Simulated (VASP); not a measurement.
# Si10GeN16 (a cell with a defect) in VASP: a series of runs, part 3 of 3

VASP 6.6.1. Earlier steps stand in the parts before.

### Step 5. Single point, PBE

File INCAR:

```
SYSTEM = Si10GeN16
PREC = Accurate
ENCUT = 520
EDIFF = 1E-6
ISMEAR = -1
SIGMA = 0.01
LREAL = .FALSE.
LASPH = .TRUE.
NELM = 120
ALGO = Normal
ISIF = 2
LWAVE = .FALSE.
LCHARG = .FALSE.
GGA = PE
NELECT = 138.0
NBANDS = 86
GGA_COMPAT = .FALSE.
```

File KPOINTS:

```
regular mesh
0
G
  1 1 1
  0 0 0
```

File POSCAR:

```
Si10GeN16
1.0
    7.6633883300      0.0000000000      0.0000000000
   -3.8316941700      6.6366889800      0.0000000000
    0.0000000000      0.0000000000      5.8522780000
Si Ge N
10 1 16
Direct
    0.2270568780      0.8244139014      0.3859724132
    0.8218351046      0.5935205549      0.1246394444
    0.1846917727      0.4109112792      0.3725833788
    0.5853042635      0.7585681214      0.3744254252
    0.7690406560      0.1783025371      0.1262162840
    0.2284667133      0.8205464109      0.8726011865
    0.8213222710      0.5887140758      0.6256536783
    0.1743409548      0.3897852503      0.8758331024
    0.5932920884      0.7728368212      0.8736104515
    0.7738492566      0.1838314202      0.6207878350
    0.3905621751      0.2281280842      0.1251777455
    0.3309969221      0.6708063762      0.3755808040
    0.6697807531      0.3352577763      0.1177461354
    0.9606960787      0.6799593086      0.3718509839
    0.3006871417      0.9489103982      0.1304877206
    0.6762304182      0.7127306674      0.1200646240
    0.3703009479      0.3625198987      0.3600529421
    0.0260328901      0.3443550422      0.1300876546
    0.7074074107      0.0294926404      0.3724222388
    0.3331150810      0.6568162013      0.8809226995
    0.6936916748      0.3436964926      0.6224287089
    0.9633923723      0.6737490844      0.8795892873
    0.2870346067      0.9364079249      0.6296966593
    0.6772220218      0.7140877102      0.6276931976
    0.2693486468      0.2404314928      0.8753256744
    0.0396627698      0.3256642226      0.6190807953
    0.7071892526      0.0360432081      0.8750946552
```

Run with:

```sh
$ cat potpaw_PBE.64/Si/POTCAR potpaw_PBE.64/Ge_d/POTCAR potpaw_PBE.64/N/POTCAR > POTCAR
$ mpirun -np 1 vasp_gam > vasp.out
```

It took 56 s on 1 thread of Intel Xeon 8481C, shared host; peak memory 0.38 GiB.

The run converged. Its results:

| Quantity | Value |
| --- | --- |
| Free energy | -180.2580 eV |
| Largest force | 0.087 eV/Å |

Forces in eV/Å, atoms in the order of the input:
```
Si  -0.004 -0.012 -0.013
Si  -0.002  0.001 -0.005
Si  -0.041  0.001  0.017
Si   0.015  0.004 -0.001
Si  -0.005 -0.002 -0.008
Si  -0.010 -0.010  0.024
Si  -0.009  0.023  0.007
Si  -0.024  0.009 -0.021
Si   0.019  0.005  0.004
Si   0.012 -0.025  0.007
Ge  -0.025  0.020 -0.011
N   -0.024  0.002 -0.004
N   -0.011 -0.011 -0.006
N    0.011  0.010  0.002
N    0.001 -0.009 -0.002
N   -0.002 -0.001 -0.003
N    0.033 -0.035 -0.045
N    0.009  0.017  0.011
N    0.003  0.005  0.007
N   -0.019 -0.006  0.000
N   -0.004  0.006 -0.001
N    0.005  0.001 -0.002
N    0.001  0.008 -0.011
N    0.006 -0.002  0.000
N    0.056 -0.016  0.065
N    0.002  0.013 -0.008
N    0.005  0.006 -0.003
```

Levels at points of the mesh, in eV from the Fermi level:
| k point | band 66 | band 67 | band 68 | band 69 | band 70 | band 71 | band 72 | band 73 |
| --- | --- | --- | --- | --- | --- | --- | --- | --- |
| (0.00, 0.00, 0.00) | -0.94 | -0.84 | -0.81 | -0.33 | 2.63 | 2.98 | 3.04 | 3.10 |

Caveat: the k points lie up to 1.07 Å⁻¹ apart, too coarse for converged energies, forces and pressures; the cell carries a net charge on a neutralising background, which shifts energy and pressure; the cell is charged against a uniform background, so pressure and absolute levels hang on convention.

### Step 6. Single point, PBE

File INCAR:

```
SYSTEM = Si10GeN16
PREC     = Accurate       ! precision mode
ENCUT    = 520            ! plane-wave cutoff, eV
EDIFF    = 1E-6           ! SCF threshold, eV
ISMEAR   = -1             ! smearing method
SIGMA    = 0.01           ! smearing width, eV
LREAL    = .FALSE.        ! projectors in reciprocal space
LASPH    = .TRUE.         ! aspherical terms in the spheres
NELM     = 120            ! most SCF steps
ALGO     = Normal         ! electronic algorithm
ISIF     = 2              ! what is computed and relaxed
LWAVE    = .FALSE.        ! write WAVECAR
LCHARG   = .FALSE.        ! write CHGCAR
GGA      = PE             ! functional
NBANDS   = 86             ! bands
NELECT   = 138.0        
GGA_COMPAT= .FALSE.
```

File KPOINTS:

```
Automatic mesh
0
G
  1 1 1
  0 0 0
```

File POSCAR:

```
Si10GeN16
1.0
    7.6633883300      0.0000000000      0.0000000000
   -3.8316941700      6.6366889800      0.0000000000
    0.0000000000      0.0000000000      5.8522780000
Si Ge N
10 1 16
Direct
    0.2271533056      0.8239412780      0.3654069407
    0.8213206692      0.5886830032      0.1257959721
    0.1844132004      0.4106449780      0.3786894608
    0.5856939458      0.7591514406      0.3769152798
    0.7737998561      0.1840018424      0.1305360067
    0.2284633486      0.8200284835      0.8788430761
    0.8216808816      0.5932090553      0.6267641421
    0.1739152075      0.3894806594      0.8754825044
    0.5933324192      0.7727213096      0.8777604208
    0.7688645858      0.1785048243      0.6252707066
    0.3897196926      0.2272434349      0.6260399796
    0.3312256554      0.6704636926      0.3757172848
    0.6934951232      0.3437256148      0.1289909673
    0.9607129170      0.6799559259      0.3795554483
    0.2872754092      0.9361143815      0.1216678360
    0.6772265708      0.7140351182      0.1238027312
    0.3689336094      0.3606849752      0.3906661645
    0.0394364651      0.3260398380      0.1322382498
    0.7076070507      0.0297499251      0.3789529479
    0.3331419306      0.6563712739      0.8706257632
    0.6692605665      0.3350934490      0.6338801745
    0.9633258059      0.6736494679      0.8718218786
    0.3012224890      0.9483251391      0.6209503376
    0.6760317502      0.7124516478      0.6311796876
    0.2675274993      0.2388296340      0.8754267996
    0.0257999811      0.3452155144      0.6212177549
    0.7073894697      0.0360499039      0.8763069697
```

Potentials or basis: VASP PAW PBE potentials, release 64 (Si, Ge_d, N).

Run with:

```sh
$ cat potpaw_PBE.64/Si/POTCAR potpaw_PBE.64/Ge_d/POTCAR potpaw_PBE.64/N/POTCAR > POTCAR
$ mpirun -np 1 vasp_gam > vasp.out
```

OUTCAR:

```text
SYSTEM = Si10GeN16
   PREC = Accurate
   ENCUT = 520
   EDIFF = 1E-6
   ISMEAR = -1
   LREAL = .FALSE.
   LASPH = .TRUE.
   NELM = 120
   ISIF = 2
   GGA = PE
   NELECT = 138.0

 ion  position               nearest neighbor table
   1  0.227  0.824  0.365-  15 1.61  23 1.71  12 1.72  14 1.77   6 2.85   6 3.00   3 3.02   4 3.03
                             2 3.05   7 3.10
   2  0.821  0.589  0.126-  13 1.63  14 1.76  22 1.76  16 1.79   7 2.92   7 2.93   5 2.94   1 3.05
                             6 3.07   4 3.08   9 3.10
   3  0.184  0.411  0.379-  17 1.64  12 1.73  18 1.74  26 1.77   4 2.89   8 2.91   8 2.95  11 2.96
                             1 3.02   5 3.09  10 3.12
   4  0.586  0.759  0.377-  12 1.71  16 1.75  24 1.75  19 1.80   3 2.89   9 2.92   9 2.93   1 3.03
                             7 3.05   2 3.08  10 3.15
   5  0.774  0.184  0.131-  13 1.62  18 1.76  19 1.78  27 1.78  10 2.90   2 2.94  10 2.96   8 3.05
                             3 3.09   9 3.11
   6  0.228  0.820  0.879-  15 1.62  23 1.73  22 1.76  20 1.80   1 2.85   9 2.99   1 3.00   2 3.07
                             7 3.08   8 3.11
   7  0.822  0.593  0.627-  22 1.72  14 1.72  21 1.72  24 1.76   2 2.92   2 2.93  10 3.00   4 3.05
                             6 3.08   9 3.09   1 3.10
[... 247 lines left out ...]
      5     -17.6745      2.00000
      6     -12.4151      2.00000
[... 73 lines left out ...]
     80      12.4146      0.00000
     81      12.5454      0.00000
 [bands above 81 left out]

------------------------ aborting loop because EDIFF is reached ----------------------------------------

  FORCE on cell =-STRESS in cart. coord.  units (eV):
  Direction    XX          YY          ZZ          XY          YZ          ZX
  --------------------------------------------------------------------------------------
  -------------------------------------------------------------------------------------
  Total       50.0981329     43.5947353     67.9095991     -4.9295479      1.1764011      1.1120129
  in kB      269.6713914    234.6644926    365.5480758    -26.5350815      6.3324062      5.9858134
  external PRESSURE =     289.9613199 kB  Pullay stress =       0.0000000 kB

 VOLUME and BASIS-vectors are now :
 -----------------------------------------------------------------------------
  energy-cutoff  :      520.00
  volume of cell :      297.64
      direct lattice vectors                 reciprocal lattice vectors
     7.663388330  0.000000000  0.000000000     0.130490582  0.075338772  0.000000000
    -3.831694170  6.636688980  0.000000000     0.000000000  0.150677545  0.000000000
     0.000000000  0.000000000  5.852278000     0.000000000  0.000000000  0.170873632

 POSITION                                       TOTAL-FORCE (eV/Angst)
 -----------------------------------------------------------------------------------
     -1.41633      5.46824      2.13846        -0.011543      0.006214      0.001374
      4.03845      3.90691      0.73619        -0.004791      0.042860     -0.009256
     -0.16024      2.72532      2.21620        -0.023309      0.002532     -0.004234
      1.57956      5.03825      2.20581         0.008930     -0.001300      0.002479
      5.22489      1.22116      0.76393         0.013487     -0.039471     -0.009168
     -1.39129      5.44227      5.14323        -0.013270      0.004800     -0.021214
[... 19 lines left out ...]
     -1.12504      2.29109      3.63554         0.010483     -0.001485     -0.003614
      5.28287      0.23925      5.12839         0.000638     -0.000702     -0.003721
 -----------------------------------------------------------------------------------
    total drift:                                0.000077      0.000198     -0.000632

  FREE ENERGIE OF THE ION-ELECTRON SYSTEM (eV)
  ---------------------------------------------------
  free  energy   TOTEN  =      -180.2580233642 eV

  energy  without entropy=     -180.2580233642  energy(sigma->0) =     -180.25802336
```

Run time: 59 s. Hardware: 1 thread of Intel Xeon 8481C, shared host; peak memory 0.38 GiB.

Results:

| Item | Value |
| --- | --- |
| Free energy | -180.2580 eV |
| Largest force | 0.075 eV/Å |

Forces in eV/Å, atoms in the order of the input:
```
Si  -0.012  0.006  0.001
Si  -0.005  0.043 -0.009
Si  -0.023  0.003 -0.004
Si   0.009 -0.001  0.002
Si   0.013 -0.039 -0.009
Si  -0.013  0.005 -0.021
Si   0.003  0.024  0.002
Si  -0.015  0.004  0.008
Si   0.013  0.013 -0.003
Si   0.010 -0.012  0.008
Ge  -0.022  0.028  0.006
N   -0.012  0.005  0.006
N   -0.012 -0.009  0.000
N    0.014  0.004  0.006
N    0.003 -0.009  0.022
N    0.004  0.002 -0.001
N    0.035 -0.035  0.057
N    0.008  0.007 -0.004
N    0.002  0.003  0.001
N   -0.013 -0.004 -0.004
N   -0.026 -0.023  0.001
N    0.005  0.000 -0.002
N   -0.011 -0.005  0.006
N   -0.007 -0.001 -0.002
N    0.039 -0.006 -0.059
N    0.010 -0.001 -0.004
N    0.001 -0.001 -0.004
```

Caveat: the k points lie up to 1.07 Å⁻¹ apart, too coarse for converged energies, forces and pressures; the cell carries a net charge on a neutralising background, which shifts energy and pressure; the cell is charged against a uniform background, so pressure and absolute levels hang on convention.
